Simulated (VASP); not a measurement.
# B2O (P-3m1) in VASP: a series of runs

Runs on B2O. Level: PBE+D3(BJ). Tasks: single point.

Everything below comes from runs of VASP 6.6.1. Logs are shortened: lines on timing, memory, paths and dates and some standing lists are left out, and cuts for length are marked.

### 1 The cell of the first run

The structure is trigonal, space group P-3m1 (No. 164). The conventional cell has a = 2.614 Å, b = 2.614 Å, c = 8.810 Å, α = 90.00°, β = 90.00°, γ = 120.00°. Within 2.1 Å of B (site symmetry 3m) lie 1 B at 1.59 Å and 3 O at 1.59 Å. B (site symmetry 3m) has 3 B at 1.60 Å within 2.1 Å. Within 2.1 Å of O (site symmetry 3m) lie 3 B at 1.59 Å.

### 2 Single point, PBE+D3(BJ) (8.69 Å³/atom)

Contents of INCAR:

```
PREC = Accurate
ENCUT = 520
EDIFF = 1E-6
ISMEAR = 0
SIGMA = 0.15
LREAL = F
LASPH = T
NELM = 60
ALGO = Fast
ISIF = 2
LWAVE = F
LCHARG = F
GGA = PE
IVDW = 12
NBANDS = 21
```

Contents of KPOINTS:

```
Automatic mesh
0
Gamma
  21 21 6
```

Contents of POSCAR:

```
B2O
1.0
    2.6142139462      0.0000000000      0.0000000000
   -1.3071069731      2.2639756883      0.0000000000
    0.0000000000      0.0000000000      8.8096395772
B O
4 2
Direct
    0.0000000000      0.0000000000      0.4099026039
    0.0000000000      0.0000000000      0.5900973961
    0.6666666667      0.3333333333      0.0293462865
    0.3333333333      0.6666666667      0.9706537135
    0.6666666667      0.3333333333      0.3525784977
    0.3333333333      0.6666666667      0.6474215023
```

Potentials or basis: VASP PAW PBE potentials, release 64 (B, O).

Run with:

```bash
cat potpaw_PBE.64/B/POTCAR potpaw_PBE.64/O/POTCAR > POTCAR
mpirun -np 1 vasp_std > vasp.out
```

OUTCAR:

```text
PREC = Accurate
   ENCUT = 520
   EDIFF = 1E-6
   ISMEAR = 0
   LREAL = F
   LASPH = T
   NELM = 60
   ISIF = 2
   GGA = PE
   IVDW = 12
 IVDW          = 12

 ion  position               nearest neighbor table
   1  0.000  0.000  0.410-   2 1.59   5 1.59   5 1.59   5 1.59
   2  0.000  0.000  0.590-   1 1.59   6 1.59   6 1.59   6 1.59
   3  0.667  0.333  0.029-   4 1.60   4 1.60   4 1.60
   4  0.333  0.667  0.971-   3 1.60   3 1.60   3 1.60
   5  0.667  0.333  0.353-   1 1.59   1 1.59   1 1.59
   6  0.333  0.667  0.647-   2 1.59   2 1.59   2 1.59

  LATTYP: Found a hexagonal cell.
 ALAT       =     2.6142139462
 C/A-ratio  =     3.3699000000

  Lattice vectors:

 A1 = (   2.6142139462,   0.0000000000,   0.0000000000)
 A2 = (  -1.3071069731,   2.2639756883,   0.0000000000)
 A3 = (   0.0000000000,   0.0000000000,   8.8096395772)

Analysis of symmetry for initial positions (statically):
=====================================================================
 Subroutine PRICEL returns:
 Original cell was already a primitive cell.

 Routine SETGRP: Setting up the symmetry group for a
 hexagonal supercell.

 Subroutine GETGRP returns: Found 12 space group operations
 (whereof 12 operations were pure point group operations)
 out of a pool of 24 trial point group operations.

The static configuration has the point symmetry D_3d.

Analysis of symmetry for dynamics (positions and initial velocities):
=====================================================================
 Subroutine PRICEL returns:
 Original cell was already a primitive cell.

 Routine SETGRP: Setting up the symmetry group for a
 hexagonal supercell.

 Subroutine GETGRP returns: Found 12 space group operations
 (whereof 12 operations were pure point group operations)
 out of a pool of 24 trial point group operations.

The dynamic configuration has the point symmetry D_3d.

 Subroutine INISYM returns: Found 12 space group operations
 (whereof 12 operations are pure point group operations),
 and found     1 'primitive' translations

----------------------------------------------------------------------------------------

                                     Primitive cell

  volume of cell :      52.1400

  direct lattice vectors                    reciprocal lattice vectors
     2.614213946  0.000000000  0.000000000     0.382524162  0.220850428  0.000000000
    -1.307106973  2.263975688  0.000000000     0.000000000  0.441700856  0.000000000
     0.000000000  0.000000000  8.809639577     0.000000000  0.000000000  0.113512022

  length of vectors
     2.614213946  2.614213946  8.809639577     0.441700856  0.441700856  0.113512022

  position of ions in fractional coordinates (direct lattice)
     0.000000000  0.000000000  0.409902604
     0.000000000  0.000000000  0.590097396
     0.666666667  0.333333333  0.029346287
     0.333333333  0.666666667  0.970653713
     0.666666667  0.333333333  0.352578498
     0.333333333  0.666666667  0.647421502

  ion indices of the primitive-cell ions
   primitive index   ion index
                 1           1
                 2           2
                 3           3
                 4           4
                 5           5
                 6           6

----------------------------------------------------------------------------------------

 KPOINTS: Automatic mesh

Automatic generation of k-mesh.
 Grid dimensions read from file:
 generate k-points for:   21   21    6

 Generating k-lattice:

  Cartesian coordinates                     Fractional coordinates (reciprocal lattice)
     0.018215436  0.010516687  0.000000000     0.047619048  0.000000000  0.000000000
     0.000000000  0.021033374  0.000000000     0.000000000  0.047619048  0.000000000
     0.000000000  0.000000000  0.018918670     0.000000000  0.000000000  0.166666667

  Length of vectors
     0.021033374  0.021033374  0.018918670

  Shift w.r.t. Gamma in fractional coordinates (k-lattice)
     0.000000000  0.000000000  0.000000000

 Subroutine IBZKPT returns following result:
 ===========================================

 Found    266 irreducible k-points:

 Following reciprocal coordinates:
            Coordinates               Weight
  0.000000  0.000000  0.000000      1.000000
  0.047619  0.000000  0.000000      6.000000
  0.095238  0.000000  0.000000      6.000000
  0.142857  0.000000  0.000000      6.000000
  0.190476  0.000000  0.000000      6.000000
  0.238095  0.000000  0.000000      6.000000
[... 16 lines left out ...]
  0.142857  0.095238  0.000000     12.000000
  0.190476  0.095238  0.000000     12.000000
 [... further k-points ...]
   k-points           NKPTS =    266   k-points in BZ     NKDIM =    266   number of bands    NBANDS=     21
   number of dos      NEDOS =    301   number of ions     NIONS =      6
   total plane-waves  NPLWV =  28000
   dimension x,y,z NGX =    20 NGY =   20 NGZ =   70
   dimension x,y,z NGXF=    40 NGYF=   40 NGZF=  140
   ions per type =               4   2
   NGX,Y,Z   is equivalent  to a cutoff of  12.72, 12.72, 13.21 a.u.
   NGXF,Y,Z  is equivalent  to a cutoff of  25.44, 25.44, 26.42 a.u.
 SYSTEM =  unknown system
   PREC   = accura    normal or accurate (medium, high low for compatibility)
   ISTART =      0    job   : 0-new  1-cont  2-samecut
   ICHARG =      2    charge: 1-file 2-atom 10-const
   ISPIN  =      1    spin polarized calculation?
   LNONCOLLINEAR =      F non collinear calculations
   LSORBIT =      F    spin-orbit coupling
   LASPH  =      T    aspherical Exc in radial PAW
   ENCUT  =  520.0 eV  38.22 Ry    6.18 a.u.   4.86  4.86 16.38*2*pi/ulx,y,z
   NELM   =     60;   NELMIN=  2; NELMDL= -5     # of ELM steps
   EDIFF  = 0.1E-05   stopping-criterion for ELM
   LREAL  =      F    real-space projection
   EDIFFG = 0.1E-04   stopping-criterion for IOM
   NSW    =      0    number of steps for IOM
   IBRION =     -1    ionic relax: 0-MD 1-quasi-New 2-CG
   NFREE  =      0    steps in history (QN), initial steepest desc. (CG)
   ISIF   =      2    stress and relaxation
   ISYM   =      2    0-nonsym 1-usesym 2-fastsym
   POTIM  = 0.5000    time-step for ionic-motion
   TEBEG  =    0.0;   TEEND  =   0.0 temperature during run
   PSTRESS=    0.0 pullay stress
   NELECT =      24.0000    total number of electrons
   NUPDOWN=      -1.0000    fix difference up-down
   EMIN   =  10.00;   EMAX   =-10.00  energy-range for DOS
   EFERMI =   0.00;   METHOD = LEGACY
   ISMEAR =     0;   SIGMA  =   0.15  broadening in eV -4-tet -1-fermi 0-gaus
   EFERMI_NEDOS =   21; number of points for ismear=-14 and -15
   IALGO  =     68    algorithm
   IMIX   =      4    mixing-type and parameters
     AMIX     =   0.40;   BMIX     =  1.00
     AMIX_MAG =   1.60;   BMIX_MAG =  1.00
  volume/ion in A,a.u.               =       8.69        58.64
  Fermi-wavevector in a.u.,A,eV,Ry     =   1.264023  2.388657 21.738757  1.597754
  Thomas-Fermi vector in A             =   2.397349
   LORBIT       =      0    0 simple, 1 ext, 2 COOP (PROOUT), +10 PAW based schemes
   GGA     = PE    functional components
   LHFCALC =     F    Hartree Fock is set to
   AEXX    =    0.0000 exact exchange contribution
   IVDW    =    12    specifies the selected vdW correction
   LEPSILON=     F    determine dielectric tensor
   LRPA    =     F    only Hartree local field effects (RPA)
 non-spin polarized calculation
 RMM-DIIS sequential band-by-band and
 Gauss-broadening in eV      SIGMA  =   0.15
  energy-cutoff  :      520.00
  volume of cell :       52.14
 maximum number of plane-waves:      1443
   NGX =  9   NGY =  9   NGZ = 33

 number of electron      24.0000005 magnetization

 Free energy of the ion-electron system (eV)
  ---------------------------------------------------
  ext. energy  EPLUGINS =         0.00000000
  ---------------------------------------------------
  free energy    TOTEN  =       -39.20109366 eV

  energy without entropy =      -39.18983919  energy(sigma->0) =      -39.19546643

 E-fermi :   4.7547     XC(G=0): -10.5296

 val. band max:        4.7530587879   @ k =  -0.0476   0.4286   0.3333
 cond. band min:       4.7569381924   @ k =   0.1905   0.0476   0.0000
 fundamental gap:      0.0038794045
 Fermi energy:         4.7546723616

 k-point     1 :       0.0000    0.0000    0.0000
  band No.  band energies     occupation
      1     -19.3737      2.00000
      2     -18.5440      2.00000
      3      -7.6383      2.00000
      4      -6.2799      2.00000
      5      -1.8636      2.00000
      6      -1.3570      2.00000
[... 13 lines left out ...]
     20      15.9220      0.00000
     21      15.9221      0.00000

 k-point     2 :       0.0476    0.0000    0.0000
  band No.  band energies     occupation
      1     -19.3400      2.00000
      2     -18.5146      2.00000
      3      -7.5896      2.00000
      4      -6.2395      2.00000
      5      -1.8683      2.00000
      6      -1.5544      2.00000
[... 13 lines left out ...]
     20      15.9474      0.00000
     21      16.1316      0.00000

 k-point     3 :       0.0952    0.0000    0.0000
  band No.  band energies     occupation
      1     -19.2401      2.00000
      2     -18.4278      2.00000
      3      -7.4435      2.00000
      4      -6.1215      2.00000
      5      -2.1460      2.00000
      6      -1.9379      2.00000
[... 13 lines left out ...]
     20      15.9849      0.00000
     21      16.7063      0.00000
[... 457 lines left out ...]
 k-point    23 :       0.1429    0.0952    0.0000
  band No.  band energies     occupation
      1     -18.7669      2.00000
      2     -18.0254      2.00000
      3      -6.7166      2.00000
      4      -5.6645      2.00000
      5      -3.7685      2.00000
      6      -3.4983      2.00000
[... 13 lines left out ...]
     20      16.1813      0.00000
     21      18.0435      0.00000

 k-point    24 :       0.1905    0.0952    0.0000
  band No.  band energies     occupation
      1     -18.5062      2.00000
      2     -17.8117      2.00000
      3      -6.2861      2.00000
      4      -5.6245      2.00000
      5      -4.5284      2.00000
      6      -3.8706      2.00000
[... 13 lines left out ...]
     20      15.5480      0.00000
     21      16.0406      0.00000

 [... further k-points ...]

------------------------ aborting loop because EDIFF is reached ----------------------------------------

 Edisp (eV)   -0.83473

 E8    (eV) :    -0.2556

  FORCE on cell =-STRESS in cart. coord.  units (eV):
  Direction    XX          YY          ZZ          XY          YZ          ZX
  --------------------------------------------------------------------------------------
  -------------------------------------------------------------------------------------
  Total      -2.57577    -2.57577     6.07167     0.00000    -0.00000     0.00000
  in kB     -79.14915   -79.14915   186.57266     0.00000    -0.00000     0.00000
  external pressure =        9.42 kB  Pullay stress =        0.00 kB

 VOLUME and BASIS-vectors are now :
 -----------------------------------------------------------------------------
  energy-cutoff  :      520.00
  volume of cell :       52.14
      direct lattice vectors                 reciprocal lattice vectors
     2.614213946  0.000000000  0.000000000     0.382524162  0.220850428  0.000000000
    -1.307106973  2.263975688  0.000000000     0.000000000  0.441700856  0.000000000
     0.000000000  0.000000000  8.809639577     0.000000000  0.000000000  0.113512022

 POSITION                                       TOTAL-FORCE (eV/Angst)
 -----------------------------------------------------------------------------------
      0.00000      0.00000      3.61109        -0.000000      0.000000     -2.246827
      0.00000      0.00000      5.19855         0.000000     -0.000000      2.246827
      1.30711      0.75466      0.25853        -0.000000      0.000000     -0.687105
     -0.00000      1.50932      8.55111         0.000000      0.000000      0.687105
      1.30711      0.75466      3.10609         0.000000     -0.000000     -0.845499
     -0.00000      1.50932      5.70355        -0.000000      0.000000      0.845499
 -----------------------------------------------------------------------------------
    total drift:                                0.000000     -0.000000      0.000000

  FREE ENERGIE OF THE ION-ELECTRON SYSTEM (eV)
  ---------------------------------------------------
  free  energy   TOTEN  =       -40.0358221602 eV

  energy  without entropy=      -40.0245676904  energy(sigma->0) =      -40.03019493
```

Wall time 5.3 min (1 thread of Oxide Virtual Turin-like, shared host); peak memory 0.32 GiB.

What came out:

```
Free energy                : -40.0358 eV
Pressure                   : 0.9 GPa
Largest force              : 2.247 eV/Å
Band gap on the k mesh     : zero (bands 12 and 13 overlap by 4.07 eV)
Dispersion energy per atom : -0.139 eV
```

Forces in eV/Å, atoms in the order of the input:
```
B    0.000  0.000 -2.247
B    0.000  0.000  2.247
B    0.000  0.000 -0.687
B    0.000  0.000  0.687
O    0.000  0.000 -0.845
O    0.000  0.000  0.845
```

Stress tensor (GPa, compression positive):
```
-7.91  0.00  0.00
 0.00 -7.91  0.00
 0.00  0.00 18.66
```

Levels at points of the mesh, in eV from the Fermi level:
```
           k point  band 8  band 9  band 10  band 11  band 12  band 13  band 14  band 15  band 16  band 17
(0.00, 0.00, 0.00)   -5.94   -5.94    -3.60    -1.78     3.32     3.32     3.57     3.89     5.07     5.07
(0.00, 0.00, 0.50)   -5.94   -5.94    -4.47    -1.17     3.23     3.32     3.32     4.22     5.07     5.07
```

Caveat: the stress differs along the axes, from -8 to 19 GPa; forces of over 1 eV/Å act on the atoms, so gaps and moduli don't describe the material at rest.

### 3 Single point, PBE+D3(BJ) (8.69 Å³/atom)

Contents of INCAR:

```
SYSTEM = B2O
  PREC = Accurate
  ENCUT = 520
  EDIFF = 1E-7
  ISMEAR = 0
  SIGMA = 0.15
  LREAL = .FALSE.
  LASPH = .TRUE.
  NELM = 60
  ALGO = Fast
  ISIF = 2
  LWAVE = .FALSE.
  LCHARG = .TRUE.
  GGA = PE
  IVDW = 12
  LELF = .TRUE.
  LVHAR = .TRUE.
  NBANDS = 21
```

Contents of KPOINTS:

```
regular mesh
0
G
  21 21 6
  0 0 0
```

Changes to POSCAR since step 2:

```diff
@@ -2,5 +2,5 @@
 1.0
-    2.6142139462      0.0000000000      0.0000000000
-   -1.3071069731      2.2639756883      0.0000000000
-    0.0000000000      0.0000000000      8.8096395772
+    2.4122822226      0.0000000000      0.0000000000
+   -1.2061411113      2.0890976859      0.0000000000
+    0.0000000000      0.0000000000     10.3462784527
 B O
```

Potentials or basis: VASP PAW PBE potentials, release 64 (B, O).

Run with:

```bash
cat potpaw_PBE.64/B/POTCAR potpaw_PBE.64/O/POTCAR > POTCAR
mpirun -np 1 vasp_std > vasp.out
```

Run time: 4.4 min. Hardware: 1 thread of Oxide Virtual Turin-like, shared host; peak memory 0.31 GiB.

The run converged. Its results:

- Free energy: -39.7745 eV
- Pressure: 18.6 GPa
- Largest force: 1.992 eV/Å
- Band gap on the k mesh: zero (bands 12 and 13 overlap by 3.37 eV)
- Dispersion energy per atom: -0.138 eV

Forces in eV/Å, atoms in the order of the input:
```
B    0.000  0.000  0.804
B    0.000  0.000 -0.804
B    0.000  0.000  1.992
B    0.000  0.000 -1.992
O    0.000  0.000  0.362
O    0.000  0.000 -0.362
```

Stress tensor (GPa, compression positive):
```
30.74  0.00  0.00
 0.00 30.74  0.00
 0.00  0.00 -5.67
```

Levels at points of the mesh, in eV from the Fermi level:
| k point | band 10 | band 11 | band 12 | band 13 | band 14 | band 15 |
| --- | --- | --- | --- | --- | --- | --- |
| (0.00, 0.00, 0.00) | -5.74 | -3.24 | 2.23 | 4.38 | 4.38 | 5.41 |
| (0.00, 0.00, 0.50) | -5.93 | -3.02 | 1.94 | 4.38 | 4.38 | 5.94 |

Caveat: the stress differs along the axes, from -6 to 31 GPa; forces of over 1 eV/Å act on the atoms, so gaps and moduli don't describe the material at rest.

The gap in the log of VASP goes by the Fermi energy; the results here count the filled bands.